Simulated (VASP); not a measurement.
# HoAs3Pd (Pm-3m) in VASP: further runs

HoAs3Pd is run at these levels: PBE; tasks: relaxation of cell and atoms, single point.

Everything below comes from runs of VASP 6.6.1. Logs are shortened: lines on timing, memory, paths and dates and some standing lists are left out, and cuts for length are marked.

## (1) The cell of the first run

Symmetry: Pm-3m, No. 221, cubic system. The conventional cell has a = 5.019 Å, b = 5.019 Å, c = 5.019 Å, α = 90.00°, β = 90.00°, γ = 90.00°. Within 4.7 Å of Ho (site symmetry m-3m) lie 12 As at 3.55 Å and 8 Pd at 4.35 Å. As (site symmetry 4/mmm) has 2 Pd at 2.51 Å within 3.3 Å. Pd (site symmetry m-3m) has 6 As at 2.51 Å within 3.3 Å.

The cell was generated, and may not be a known phase.

## (2) Relaxation of cell and atoms, PBE

File INCAR:

```
SYSTEM = HoAs3Pd
  ALGO = All
  EDIFF = 1E-7
  EDIFFG = -0.04
  ENCUT = 690
  GGA = PE
  GGA_COMPAT = .False.
  IBRION = 2
  ISEARCH = 1
  ISIF = 3
  ISMEAR = 0
  KPAR = 4
  LASPH = .True.
  LCHARG = .False.
  LMAXMIX = 6
  LREAL = .False.
  LWAVE = .False.
  NELM = 300
  NELMIN = 4
  NSW = 90
  PREC = Accurate
  SIGMA = 0.1
```

File KPOINTS:

```
k-points
0
Gamma
  4 4 4
  0 0 0
```

File POSCAR:

```
HoAs3Pd
1.0
    5.0188004200      0.0000000000      0.0000000000
    0.0000000000      5.0188004200      0.0000000000
    0.0000000000      0.0000000000      5.0188004200
Ho As Pd
1 3 1
Direct
    0.5000000000      0.5000000000      0.5000000000
    0.5000000000      0.0000000000      0.0000000000
    0.0000000000      0.5000000000      0.0000000000
    0.0000000000      0.0000000000      0.5000000000
    0.0000000000      0.0000000000      0.0000000000
```

Potentials or basis: VASP PAW PBE potentials, release 64 (Ho, As, Pd).

Started as:

```bash
cat potpaw_PBE.64/Ho/POTCAR potpaw_PBE.64/As/POTCAR potpaw_PBE.64/Pd/POTCAR > POTCAR
mpirun -np 4 vasp_std > vasp.out
```

OUTCAR:

```text
SYSTEM = HoAs3Pd
   EDIFF = 1E-7
   EDIFFG = -0.04
   ENCUT = 690
   GGA = PE
   IBRION = 2
   ISIF = 3
   ISMEAR = 0
   LASPH = .True.
   LREAL = .False.
   NELM = 300
   NELMIN = 4
   NSW = 90
   PREC = Accurate

 ion  position               nearest neighbor table
   1  0.500  0.500  0.500-
   2  0.500  0.000  0.000-   5 2.51   5 2.51
   3  0.000  0.500  0.000-   5 2.51   5 2.51
   4  0.000  0.000  0.500-   5 2.51   5 2.51
   5  0.000  0.000  0.000-   2 2.51   3 2.51   4 2.51   4 2.51   3 2.51   2 2.51

  LATTYP: Found a simple cubic cell.
 ALAT       =     5.0188004200

  Lattice vectors:

 A1 = (   5.0188004200,   0.0000000000,   0.0000000000)
 A2 = (   0.0000000000,   5.0188004200,   0.0000000000)
 A3 = (   0.0000000000,   0.0000000000,   5.0188004200)

Analysis of symmetry for initial positions (statically):
=====================================================================
 Subroutine PRICEL returns:
 Original cell was already a primitive cell.

 Routine SETGRP: Setting up the symmetry group for a
 simple cubic supercell.

 Subroutine GETGRP returns: Found 48 space group operations
 (whereof 48 operations were pure point group operations)
 out of a pool of 48 trial point group operations.

The static configuration has the point symmetry O_h .

Analysis of symmetry for dynamics (positions and initial velocities):
=====================================================================
 Subroutine PRICEL returns:
 Original cell was already a primitive cell.

 Routine SETGRP: Setting up the symmetry group for a
 simple cubic supercell.

 Subroutine GETGRP returns: Found 48 space group operations
 (whereof 48 operations were pure point group operations)
 out of a pool of 48 trial point group operations.

The dynamic configuration has the point symmetry O_h .

 Subroutine INISYM returns: Found 48 space group operations
 (whereof 48 operations are pure point group operations),
 and found     1 'primitive' translations

----------------------------------------------------------------------------------------

                                     Primitive cell

  volume of cell :     126.4153

  direct lattice vectors                    reciprocal lattice vectors
     5.018800420  0.000000000  0.000000000     0.199250800  0.000000000  0.000000000
     0.000000000  5.018800420  0.000000000     0.000000000  0.199250800  0.000000000
     0.000000000  0.000000000  5.018800420     0.000000000  0.000000000  0.199250800

  length of vectors
     5.018800420  5.018800420  5.018800420     0.199250800  0.199250800  0.199250800

  position of ions in fractional coordinates (direct lattice)
     0.500000000  0.500000000  0.500000000
     0.500000000  0.000000000  0.000000000
     0.000000000  0.500000000  0.000000000
     0.000000000  0.000000000  0.500000000
     0.000000000  0.000000000  0.000000000

  ion indices of the primitive-cell ions
   primitive index   ion index
                 1           1
                 2           2
                 3           3
                 4           4
                 5           5

----------------------------------------------------------------------------------------

 KPOINTS: k-points

Automatic generation of k-mesh.
 Grid dimensions read from file:
 generate k-points for:    4    4    4

 Generating k-lattice:

  Cartesian coordinates                     Fractional coordinates (reciprocal lattice)
     0.049812700  0.000000000  0.000000000     0.250000000  0.000000000  0.000000000
     0.000000000  0.049812700  0.000000000     0.000000000  0.250000000  0.000000000
     0.000000000  0.000000000  0.049812700     0.000000000  0.000000000  0.250000000

  Length of vectors
     0.049812700  0.049812700  0.049812700

  Shift w.r.t. Gamma in fractional coordinates (k-lattice)
     0.000000000  0.000000000  0.000000000

 Subroutine IBZKPT returns following result:
 ===========================================

 Found     10 irreducible k-points:

 Following reciprocal coordinates:
            Coordinates               Weight
  0.000000  0.000000  0.000000      1.000000
  0.250000  0.000000  0.000000      6.000000
  0.500000  0.000000  0.000000      3.000000
  0.250000  0.250000  0.000000     12.000000
  0.500000  0.250000  0.000000     12.000000
  0.500000  0.500000  0.000000      3.000000
  0.250000  0.250000  0.250000      8.000000
  0.500000  0.250000  0.250000     12.000000
  0.500000  0.500000  0.250000      6.000000
  0.500000  0.500000  0.500000      1.000000
   k-points           NKPTS =     10   k-points in BZ     NKDIM =     10   number of bands    NBANDS=     27
   number of dos      NEDOS =    301   number of ions     NIONS =      5
   total plane-waves  NPLWV = 110592
   dimension x,y,z NGX =    48 NGY =   48 NGZ =   48
   dimension x,y,z NGXF=    96 NGYF=   96 NGZF=   96
   ions per type =               1   3   1
   NGX,Y,Z   is equivalent  to a cutoff of  15.90, 15.90, 15.90 a.u.
   NGXF,Y,Z  is equivalent  to a cutoff of  31.80, 31.80, 31.80 a.u.
 SYSTEM =  HoAs3Pd
   PREC   = accura    normal or accurate (medium, high low for compatibility)
   ISTART =      0    job   : 0-new  1-cont  2-samecut
   ICHARG =      2    charge: 1-file 2-atom 10-const
   ISPIN  =      1    spin polarized calculation?
   LNONCOLLINEAR =      F non collinear calculations
   LSORBIT =      F    spin-orbit coupling
   LASPH  =      T    aspherical Exc in radial PAW
   ENCUT  =  690.0 eV  50.71 Ry    7.12 a.u.  10.75 10.75 10.75*2*pi/ulx,y,z
   NELM   =    300;   NELMIN=  4; NELMDL= -5     # of ELM steps
   EDIFF  = 0.1E-06   stopping-criterion for ELM
   LREAL  =      F    real-space projection
   EDIFFG = -.4E-01   stopping-criterion for IOM
   NSW    =     90    number of steps for IOM
   IBRION =      2    ionic relax: 0-MD 1-quasi-New 2-CG
   NFREE  =      1    steps in history (QN), initial steepest desc. (CG)
   ISIF   =      3    stress and relaxation
   ISYM   =      2    0-nonsym 1-usesym 2-fastsym
   POTIM  = 0.5000    time-step for ionic-motion
   TEBEG  =    0.0;   TEEND  =   0.0 temperature during run
   PSTRESS=    0.0 pullay stress
   NELECT =      46.0000    total number of electrons
   NUPDOWN=      -1.0000    fix difference up-down
   EMIN   =  10.00;   EMAX   =-10.00  energy-range for DOS
   EFERMI =   0.00;   METHOD = LEGACY
   ISMEAR =     0;   SIGMA  =   0.10  broadening in eV -4-tet -1-fermi 0-gaus
   EFERMI_NEDOS =   21; number of points for ismear=-14 and -15
   IALGO  =     58    algorithm
   IMIX   =      4    mixing-type and parameters
     AMIX     =   0.40;   BMIX     =  1.00
     AMIX_MAG =   1.60;   BMIX_MAG =  1.00
  volume/ion in A,a.u.               =      25.28       170.62
  Fermi-wavevector in a.u.,A,eV,Ry     =   1.168766  2.208647 18.585744  1.366014
  Thomas-Fermi vector in A             =   2.305248
   LORBIT       =      0    0 simple, 1 ext, 2 COOP (PROOUT), +10 PAW based schemes
   GGA     = PE    functional components
   LHFCALC =     F    Hartree Fock is set to
   AEXX    =    0.0000 exact exchange contribution
   IVDW    =     0    specifies the selected vdW correction
   LEPSILON=     F    determine dielectric tensor
   LRPA    =     F    only Hartree local field effects (RPA)
 conjugate gradient relaxation of ions
 non-spin polarized calculation
 Gauss-broadening in eV      SIGMA  =   0.10
  energy-cutoff  :      690.00
  volume of cell :      126.42
 maximum number of plane-waves:      5248
 NGX is ok and might be reduce to    48

--------------------------------------- Ionic step        1  -------------------------------------------

 number of electron      46.0000012 magnetization

 Free energy of the ion-electron system (eV)
  ---------------------------------------------------
  ext. energy  EPLUGINS =         0.00000000
  ---------------------------------------------------
  free energy    TOTEN  =       -23.78888975 eV

  energy without entropy =      -23.59006416  energy(sigma->0) =      -23.68947695

 E-fermi :   3.8217     XC(G=0):  -9.8110

 val. band max:        3.8126240074   @ k =   0.5000   0.5000   0.0000
 cond. band min:       3.8400502684   @ k =   0.2500   0.0000   0.0000
 fundamental gap:      0.0274262610
 Fermi energy:         3.8216893192

 k-point     1 :       0.0000    0.0000    0.0000
  band No.  band energies     occupation
      1     -43.0157      2.00000
      2     -18.3302      2.00000
      3     -18.3302      2.00000
      4     -18.3302      2.00000
      5      -8.1616      2.00000
      6      -6.1807      2.00000
[... 19 lines left out ...]
     26       4.6854      0.00000
     27       4.7963      0.00000
[... 329 lines left out ...]
 POSITION                                       TOTAL-FORCE (eV/Angst)
 -----------------------------------------------------------------------------------
      2.43379      2.43379      2.43379        -0.000000     -0.000000      0.000000
      2.43379      0.00000      0.00000         0.000000      0.000000      0.000000
      0.00000      2.43379      0.00000         0.000000     -0.000000      0.000000
     -0.00000     -0.00000      2.43379         0.000000      0.000000      0.000000
      0.00000      0.00000      0.00000         0.000000      0.000000      0.000000
 -----------------------------------------------------------------------------------
    total drift:                                0.000000     -0.000000     -0.000000

  FREE ENERGIE OF THE ION-ELECTRON SYSTEM (eV)
  ---------------------------------------------------
  free  energy   TOTEN  =       -23.8704257384 eV

  energy  without entropy=      -23.6874165413  energy(sigma->0) =      -23.77892114

--------------------------------------- Ionic step        3  -------------------------------------------

 number of electron      45.9999993 magnetization

 Free energy of the ion-electron system (eV)
  ---------------------------------------------------
  ext. energy  EPLUGINS =         0.00000000
  ---------------------------------------------------
  free energy    TOTEN  =       -23.89153215 eV

  energy without entropy =      -23.70357022  energy(sigma->0) =      -23.79755118

 E-fermi :   4.3629     XC(G=0): -10.1010

 val. band max:        4.3539891254   @ k =   0.5000   0.5000   0.0000
 cond. band min:       4.3807544157   @ k =   0.2500   0.0000   0.0000
 fundamental gap:      0.0267652903
 Fermi energy:         4.3629174389

 k-point     1 :       0.0000    0.0000    0.0000
  band No.  band energies     occupation
      1     -42.4129      2.00000
      2     -17.7239      2.00000
      3     -17.7239      2.00000
      4     -17.7239      2.00000
      5      -7.9773      2.00000
      6      -5.8055      2.00000
[... 19 lines left out ...]
     26       5.2671      0.00000
     27       5.4413      0.00000
[... 281 lines left out ...]
 VOLUME and BASIS-vectors are now :
 -----------------------------------------------------------------------------
  energy-cutoff  :      690.00
  volume of cell :      118.59
      direct lattice vectors                 reciprocal lattice vectors
     4.912990421  0.000000000  0.000000000     0.203542021 -0.000000000  0.000000000
     0.000000000  4.912990421  0.000000000    -0.000000000  0.203542021  0.000000000
    -0.000000000 -0.000000000  4.912990421    -0.000000000 -0.000000000  0.203542021

 POSITION                                       TOTAL-FORCE (eV/Angst)
 -----------------------------------------------------------------------------------
      2.45650      2.45650      2.45650        -0.000000     -0.000000      0.000000
      2.45650      0.00000      0.00000         0.000000      0.000000      0.000000
      0.00000      2.45650      0.00000         0.000000     -0.000000      0.000000
     -0.00000     -0.00000      2.45650         0.000000      0.000000      0.000000
      0.00000      0.00000      0.00000         0.000000      0.000000      0.000000
 -----------------------------------------------------------------------------------
    total drift:                                0.000000     -0.000000     -0.000000

  FREE ENERGIE OF THE ION-ELECTRON SYSTEM (eV)
  ---------------------------------------------------
  free  energy   TOTEN  =       -23.8915321500 eV

  energy  without entropy=      -23.7035733500  energy(sigma->0) =      -23.79755275

 reached required accuracy - stopping structural energy minimisation
```

Wall time 16 min (4 MPI ranks of Intel Xeon Platinum 8375C at 2.90GHz (Ice Lake), shared host); peak memory 0.4 GiB.

Results:

- Free energy: -23.8915 eV
- Relaxed volume: 23.72 Å³/atom
- Relaxed cell: a = 4.913 Å, b = 4.913 Å, c = 4.913 Å, α = 90.00°, β = 90.00°, γ = 90.00°
- Space group after relaxing (to 0.1 Å): Pm-3m (No. 221)
- Energy gained by relaxing: 20.5 meV/atom
- Ionic steps: 3
- Pressure after relaxing: 0.0 GPa
- Band gap on the k mesh: zero (bands 23 and 24 overlap by 0.40 eV)

The path:
```tsv
step	energy change (eV)	largest force (eV/Å)	pressure (GPa)	volume (Å³)
1	0.0000	0.0000	-3.96	126.42
2	-0.0815	0.0000	2.13	115.33
3	-0.1026	0.0000	0.01	118.59
```

Final structure:
```
Ho As Pd
1.0
     4.91299    0.00000    0.00000
     0.00000    4.91299    0.00000
     0.00000    0.00000    4.91299
Ho As Pd
1 3 1
Direct
  0.50000 0.50000 0.50000
  0.50000 0.00000 0.00000
  0.00000 0.50000 0.00000
  0.00000 0.00000 0.50000
  0.00000 0.00000 0.00000
```

Levels at points of the mesh, in eV from the Fermi level:
```tsv
k point	band 20	band 21	band 22	band 23	band 24	band 25	band 26	band 27
(0.00, 0.00, 0.00)	-0.07	-0.07	-0.07	0.34	0.34	0.34	0.90	1.08
(0.50, 0.00, 0.00)	-0.13	-0.08	-0.08	-0.04	0.26	0.26	0.38	0.39
(0.50, 0.50, 0.00)	-0.11	-0.10	-0.10	-0.08	-0.06	-0.01	-0.01	1.44
(0.50, 0.50, 0.50)	-0.10	-0.09	-0.09	-0.09	1.10	1.96	1.97	1.97
```

Caveat: spin-orbit coupling is left out, which moves the levels of the heavy elements; semilocal functionals describe open f shells poorly, which spoils levels, moments and volumes.

## (3) Single point, PBE

File INCAR:

```
SYSTEM = HoAs3Pd
  PREC = Accurate
  ENCUT = 690
  EDIFF = 1E-6
  ISMEAR = 0
  SIGMA = 0.1
  LREAL = .FALSE.
  LASPH = .TRUE.
  NELM = 300
  ALGO = All
  ISIF = 2
  LWAVE = .FALSE.
  LCHARG = .FALSE.
  GGA = PE
  NBANDS = 31
  GGA_COMPAT = .FALSE.
  LMAXMIX = 6
  ISEARCH = 1
  KPAR = 4
```

File KPOINTS:

```
Automatic mesh
0
G
  4 4 4
  0 0 0
```

POSCAR is that of step 2.

Potentials or basis: VASP PAW PBE potentials, release 64 (Ho, As, Pd).

Started as:

```bash
cat potpaw_PBE.64/Ho/POTCAR potpaw_PBE.64/As/POTCAR potpaw_PBE.64/Pd/POTCAR > POTCAR
mpirun -np 4 vasp_std > vasp.out
```

It took 7.4 min on 4 MPI ranks of AMD EPYC 7R13 (Zen 3), shared host; peak memory 0.39 GiB.

It converged, with:

```yaml
Free_energy: -23.7889 eV
Pressure: -4.0 GPa
Band_gap_on_the_k_mesh: zero (bands 23 and 24 overlap by 0.37 eV)
```

Levels at points of the mesh, in eV from the Fermi level:
```tsv
k point	band 19	band 20	band 21	band 22	band 23	band 24	band 25	band 26	band 27	band 28
(0.00, 0.00, 0.00)	-0.13	-0.07	-0.07	-0.07	0.32	0.32	0.32	0.85	0.97	0.97
(0.50, 0.00, 0.00)	-0.13	-0.12	-0.07	-0.07	-0.03	0.23	0.23	0.36	0.36	0.39
(0.50, 0.50, 0.00)	-0.37	-0.10	-0.09	-0.09	-0.08	-0.05	-0.01	-0.01	1.35	2.97
(0.50, 0.50, 0.50)	-0.09	-0.09	-0.08	-0.08	-0.08	1.07	2.15	2.10	2.16	3.49
```

Caveat: the cell stands under tension; spin-orbit coupling is left out, which moves the levels of the heavy elements; semilocal functionals describe open f shells poorly, which spoils levels, moments and volumes.

The gap in the log of VASP goes by the Fermi energy; the results here count the filled bands.